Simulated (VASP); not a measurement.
# Pt (Fm-3m) in VASP: elastic constants with LDA

Aim: the elastic constants of Pt with LDA.

All numbers are computed with VASP 6.6.1; they aren't measurements. Logs are shortened: lines on timing, memory, paths and dates and some standing lists are left out, and cuts for length are marked.

**1. The cell of the first run**

Symmetry: Fm-3m, No. 225, cubic system. The conventional cell has a = 3.854 Å, b = 3.854 Å, c = 3.854 Å, α = 90.00°, β = 90.00°, γ = 90.00°. Within 3.6 Å of Pt (site symmetry m-3m) lie 12 Pt at 2.73 Å.

**2. Elastic constants, LDA**

Contents of INCAR:

```
PREC = Accurate
ENCUT = 600
EDIFF = 1E-8
ISMEAR = -1
SIGMA = 0.15
LREAL = False
LASPH = True
NELM = 100
ALGO = Fast
ISIF = 3
LWAVE = False
LCHARG = True
GGA = CA
IBRION = 6
NFREE = 2
POTIM = 0.015
NSW = 1
```

Contents of KPOINTS:

```
Automatic mesh
0
Gamma
  20 20 20
```

Contents of POSCAR:

```
Pt
1.0
    0.0000000000      1.9271313273      1.9271313273
    1.9271313273      0.0000000000      1.9271313273
    1.9271313273      1.9271313273      0.0000000000
Pt
1
Direct
    0.0000000000      0.0000000000      0.0000000000
```

Potentials or basis: VASP PAW LDA potentials, release 64 (Pt).

The run is started by

```
> cat potpaw_LDA.64/Pt/POTCAR > POTCAR
> mpirun -np 1 vasp_std > vasp.out
```

OUTCAR:

```text
PREC = Accurate
   ENCUT = 600
   EDIFF = 1E-8
   ISMEAR = -1
   LREAL = False
   LASPH = True
   NELM = 100
   ISIF = 3
   GGA = CA
   IBRION = 6
   NFREE = 2
   POTIM = 0.015
   NSW = 1

 ion  position               nearest neighbor table
   1  0.000  0.000  0.000-

  LATTYP: Found a face centered cubic cell.
 ALAT       =     3.8542626546

  Lattice vectors:

 A1 = (   0.0000000000,   1.9271313273,   1.9271313273)
 A2 = (   1.9271313273,   0.0000000000,   1.9271313273)
 A3 = (   1.9271313273,   1.9271313273,   0.0000000000)

Analysis of symmetry for initial positions (statically):
=====================================================================
 Subroutine PRICEL returns:
 Original cell was already a primitive cell.

 Routine SETGRP: Setting up the symmetry group for a
 face centered cubic supercell.

 Subroutine GETGRP returns: Found 48 space group operations
 (whereof 48 operations were pure point group operations)
 out of a pool of 48 trial point group operations.

The static configuration has the point symmetry O_h .

Analysis of symmetry for dynamics (positions and initial velocities):
=====================================================================
 Subroutine PRICEL returns:
 Original cell was already a primitive cell.

 Routine SETGRP: Setting up the symmetry group for a
 face centered cubic supercell.

 Subroutine GETGRP returns: Found 48 space group operations
 (whereof 48 operations were pure point group operations)
 out of a pool of 48 trial point group operations.

The dynamic configuration has the point symmetry O_h .

 Subroutine INISYM returns: Found 48 space group operations
 (whereof 48 operations are pure point group operations),
 and found     1 'primitive' translations

----------------------------------------------------------------------------------------

                                     Primitive cell

  volume of cell :      14.3141

  direct lattice vectors                    reciprocal lattice vectors
     0.000000000  1.927131327  1.927131327    -0.259452998  0.259452998  0.259452998
     1.927131327  0.000000000  1.927131327     0.259452998 -0.259452998  0.259452998
     1.927131327  1.927131327  0.000000000     0.259452998  0.259452998 -0.259452998

  length of vectors
     2.725375260  2.725375260  2.725375260     0.449385774  0.449385774  0.449385774

  position of ions in fractional coordinates (direct lattice)
     0.000000000  0.000000000  0.000000000

  ion indices of the primitive-cell ions
   primitive index   ion index
                 1           1

----------------------------------------------------------------------------------------

 KPOINTS: Automatic mesh

Automatic generation of k-mesh.
 Grid dimensions read from file:
 generate k-points for:   20   20   20

 Generating k-lattice:

  Cartesian coordinates                     Fractional coordinates (reciprocal lattice)
    -0.012972650  0.012972650  0.012972650     0.050000000  0.000000000  0.000000000
     0.012972650 -0.012972650  0.012972650     0.000000000  0.050000000  0.000000000
     0.012972650  0.012972650 -0.012972650     0.000000000  0.000000000  0.050000000

  Length of vectors
     0.022469289  0.022469289  0.022469289

  Shift w.r.t. Gamma in fractional coordinates (k-lattice)
     0.000000000  0.000000000  0.000000000

 Subroutine IBZKPT returns following result:
 ===========================================

 Found    256 irreducible k-points:

 Following reciprocal coordinates:
            Coordinates               Weight
  0.000000  0.000000  0.000000      1.000000
  0.050000  0.000000  0.000000      8.000000
  0.100000  0.000000  0.000000      8.000000
  0.150000  0.000000  0.000000      8.000000
  0.200000  0.000000  0.000000      8.000000
  0.250000  0.000000  0.000000      8.000000
[... 16 lines left out ...]
 -0.400000  0.050000  0.000000     24.000000
 -0.350000  0.050000  0.000000     24.000000
 [... further k-points ...]
   k-points           NKPTS =    256   k-points in BZ     NKDIM =    256   number of bands    NBANDS=      9
   number of dos      NEDOS =    301   number of ions     NIONS =      1
   total plane-waves  NPLWV =  13824
   dimension x,y,z NGX =    24 NGY =   24 NGZ =   24
[... 19 lines left out ...]
   NFREE  =      2    steps in history (QN), initial steepest desc. (CG)
   ISIF   =      3    stress and relaxation
   ISYM   =      2    0-nonsym 1-usesym 2-fastsym
   POTIM  = 0.0150    time-step for ionic-motion
   TEBEG  =    0.0;   TEEND  =   0.0 temperature during run
   PSTRESS=    0.0 pullay stress
   NELECT =      10.0000    total number of electrons
   NUPDOWN=      -1.0000    fix difference up-down
   EMIN   =  10.00;   EMAX   =-10.00  energy-range for DOS
   EFERMI =   0.00;   METHOD = LEGACY
   ISMEAR =    -1;   SIGMA  =   0.15  broadening in eV -4-tet -1-fermi 0-gaus
   EFERMI_NEDOS =   21; number of points for ismear=-14 and -15
   IALGO  =     68    algorithm
   IMIX   =      4    mixing-type and parameters
     AMIX     =   0.40;   BMIX     =  1.00
     AMIX_MAG =   1.60;   BMIX_MAG =  1.00
  volume/ion in A,a.u.               =      14.31        96.60
  Fermi-wavevector in a.u.,A,eV,Ry     =   1.452625  2.745063 28.709918  2.110119
  Thomas-Fermi vector in A             =   2.569985
   LORBIT       =      0    0 simple, 1 ext, 2 COOP (PROOUT), +10 PAW based schemes
   GGA     = CA    functional components
   LHFCALC =     F    Hartree Fock is set to
   AEXX    =    0.0000 exact exchange contribution
   IVDW    =     0    specifies the selected vdW correction
   LEPSILON=     F    determine dielectric tensor
   LRPA    =     F    only Hartree local field effects (RPA)
 finite differences with symmetry
 non-spin polarized calculation
 RMM-DIIS sequential band-by-band and
  energy-cutoff  :      600.00
  volume of cell :       14.31
 maximum number of plane-waves:       531
 NGX is ok and might be reduce to    24
   NGX = 11   NGY = 11   NGZ = 11

--------------------------------------- Ionic step        1  -------------------------------------------

 number of electron      10.0000000 magnetization

 Free energy of the ion-electron system (eV)
  ---------------------------------------------------
  ext. energy  EPLUGINS =         0.00000000
  ---------------------------------------------------
  free energy    TOTEN  =        -7.54612564 eV

  energy without entropy =       -7.44340079  energy(sigma->0) =       -7.49476322

------------------------ aborting loop because EDIFF is reached ----------------------------------------

  FORCE on cell =-STRESS in cart. coord.  units (eV):
  Direction    XX          YY          ZZ          XY          YZ          ZX
  --------------------------------------------------------------------------------------
  -------------------------------------------------------------------------------------
  Total        1.0728761      1.0728761      1.0728761     -0.0000000     -0.0000000      0.0000000
  in kB      120.0870632    120.0870632    120.0870632     -0.0000000     -0.0000000      0.0000000
  external PRESSURE =     120.0870632 kB  Pullay stress =       0.0000000 kB
[... 86 lines left out ...]
  FREE ENERGIE OF THE ION-ELECTRON SYSTEM (eV)
  ---------------------------------------------------
  free  energy   TOTEN  =        -7.5253500024 eV

  energy  without entropy=       -7.4245911218  energy(sigma->0) =       -7.47497056

[... ionic steps 4 to 12 ...]

--------------------------------------- Ionic step       13  -------------------------------------------

 number of electron      10.0000000 magnetization

------------------------ aborting loop because EDIFF is reached ----------------------------------------
[... 65 lines left out ...]
--------------------------------------- Ionic step       15  -------------------------------------------

 number of electron      10.0000000 magnetization

 Free energy of the ion-electron system (eV)
  ---------------------------------------------------
  ext. energy  EPLUGINS =         0.00000000
  ---------------------------------------------------
  free energy    TOTEN  =        -7.54612571 eV

  energy without entropy =       -7.44340090  energy(sigma->0) =       -7.49476330

 E-fermi :  12.2157     XC(G=0): -13.9915

 val. band max:       12.2108291149   @ k =   0.4000   0.3500   0.0000
 cond. band min:      12.2169489635   @ k =  -0.4500   0.2500   0.0500
 fundamental gap:      0.0061198486
 Fermi energy:        12.2157474785

 k-point     1 :       0.0000    0.0000    0.0000
  band No.  band energies     occupation
      1       1.3420      2.00000
      2       8.0362      2.00000
      3       8.0362      2.00000
      4       8.0362      2.00000
      5      10.4213      1.99999
      6      10.4213      1.99999
      7      26.6404      0.00000
      8      31.8595      0.00000
      9      31.8595      0.00000
[... 265 lines left out ...]
 k-point    24 :      -0.3500    0.0500    0.0000
  band No.  band energies     occupation
      1       4.3138      2.00000
      2       8.1190      2.00000
      3       8.2151      2.00000
      4       9.0423      2.00000
      5      11.3327      1.99447
      6      12.0500      1.50236
      7      21.6990      0.00000
      8      27.2473      0.00000
      9      32.1657      0.00000

 [... further k-points ...]
[... 5 lines left out ...]
  --------------------------------------------------------------------------------------
  -------------------------------------------------------------------------------------
  Total        1.0727112      1.0727112      1.0727112      0.0000000      0.0000000      0.0000000
  in kB      120.0686065    120.0686065    120.0686065      0.0000000      0.0000000      0.0000000
  external PRESSURE =     120.0686065 kB  Pullay stress =       0.0000000 kB
[... 16 lines left out ...]
  FREE ENERGIE OF THE ION-ELECTRON SYSTEM (eV)
  ---------------------------------------------------
  free  energy   TOTEN  =        -7.5461257072 eV

  energy  without entropy=       -7.4434008979  energy(sigma->0) =       -7.49476330

 INTERNAL STRAIN TENSORS FROM STRAINED CELLS
 ============================================

 INTERNAL STRAIN TENSOR FOR ION    1 for displacements in x,y,z  (eV/Angst):
          X           Y           Z          XY          YZ          ZX
  --------------------------------------------------------------------------------
  x    -0.00000     0.00000     0.00000    -0.00000     0.00000     0.00000
  y    -0.00000    -0.00000    -0.00000    -0.00000    -0.00000    -0.00000
  z     0.00000     0.00000     0.00000     0.00000     0.00000    -0.00000

 INTERNAL STRAIN TENSORS FROM DISPLACED ATOMS
 ============================================

 INTERNAL STRAIN TENSOR FOR ION    1 for displacements in x,y,z  (eV/Angst):
          X           Y           Z          XY          YZ          ZX
  --------------------------------------------------------------------------------
  x     0.00000     0.00000     0.00000     0.00000     0.00000     0.00000
  y     0.00000     0.00000     0.00000     0.00000     0.00000     0.00000
  z     0.00000     0.00000     0.00000     0.00000     0.00000     0.00000

 Eigenvectors and eigenvalues of the dynamical matrix
 ----------------------------------------------------

   1 f/i=    0.000000 THz     0.000000 2PiTHz    0.000000 cm-1     0.000000 meV
             X         Y         Z           dx          dy          dz
      0.000000  0.000000  0.000000     1.000000    0.000000    0.000000

   2 f/i=    0.000000 THz     0.000000 2PiTHz    0.000000 cm-1     0.000000 meV
             X         Y         Z           dx          dy          dz
      0.000000  0.000000  0.000000     0.000000    1.000000    0.000000

   3 f/i=    0.000000 THz     0.000000 2PiTHz    0.000000 cm-1     0.000000 meV
             X         Y         Z           dx          dy          dz
      0.000000  0.000000  0.000000     0.000000    0.000000    1.000000

--------------------------------------------------------------------------------------------------------

 ELASTIC MODULI CONTR FROM IONIC RELAXATION (kBar)
 Direction    XX          YY          ZZ          XY          YZ          ZX
 --------------------------------------------------------------------------------
 XX           0.0000      0.0000      0.0000      0.0000      0.0000      0.0000
 YY           0.0000      0.0000      0.0000      0.0000      0.0000      0.0000
 ZZ           0.0000      0.0000      0.0000      0.0000      0.0000      0.0000
 XY           0.0000      0.0000      0.0000      0.0000      0.0000      0.0000
 YZ           0.0000      0.0000      0.0000      0.0000      0.0000      0.0000
 ZX           0.0000      0.0000      0.0000      0.0000      0.0000      0.0000
 --------------------------------------------------------------------------------

 TOTAL ELASTIC MODULI (kBar)
 Direction    XX          YY          ZZ          XY          YZ          ZX
 --------------------------------------------------------------------------------
 XX        4405.3758   3106.9935   3106.9935      0.0000      0.0000      0.0000
 YY        3106.9935   4405.3758   3106.9935     -0.0000      0.0000      0.0000
 ZZ        3106.9935   3106.9935   4405.3758     -0.0000     -0.0000     -0.0000
 XY           0.0000     -0.0000     -0.0000   1199.7187      0.0000      0.0000
 YZ           0.0000      0.0000     -0.0000      0.0000   1199.7187      0.0000
 ZX           0.0000      0.0000     -0.0000      0.0000      0.0000   1199.7187
 --------------------------------------------------------------------------------
```

Wall time 49 min (1 thread of Oxide Virtual Turin-like, shared host); peak memory 0.7 GiB.

What came out:

| Quantity | Value |
| --- | --- |
| Elastic constants C11, C12, C44 | 453, 323, 120 GPa |
| Voigt bulk modulus | 366 GPa |

Elastic tensor in Voigt notation (GPa, in the Cartesian axes of the cell as first typed):
```
453 323 323   0   0   0
323 453 323   0   0   0
323 323 453   0   0   0
  0   0   0 120   0   0
  0   0   0   0 120   0
  0   0   0   0   0 120
```

Clamped-ion elastic tensor (GPa):
```
453 323 323   0   0   0
323 453 323   0   0   0
323 323 453   0   0   0
  0   0   0 120   0   0
  0   0   0   0 120   0
  0   0   0   0   0 120
```

Note on the elastic constants: the cell is under a pressure of 12.0 GPa, the mean of the first three numbers on OUTCAR's first "in kB" line. VASP's IBRION = 6 tables leave the pressure out of the nine constants of the upper-left block (C11, C12, …, C33). This is a convention, and it matters only for a stressed cell: the moduli and the test of stability need the slopes of stress against strain, which include it. So 12.0 GPa was added to those nine, and the others, such as C44, are unchanged. That makes C11 453 GPa in place of 441, and the Voigt bulk modulus 366 GPa in place of 354. The table in the OUTCAR excerpt is as VASP printed it.

Caveat: the cell is under stress, which shifts elastic constants; spin-orbit coupling is left out, which moves the levels of the heavy elements.
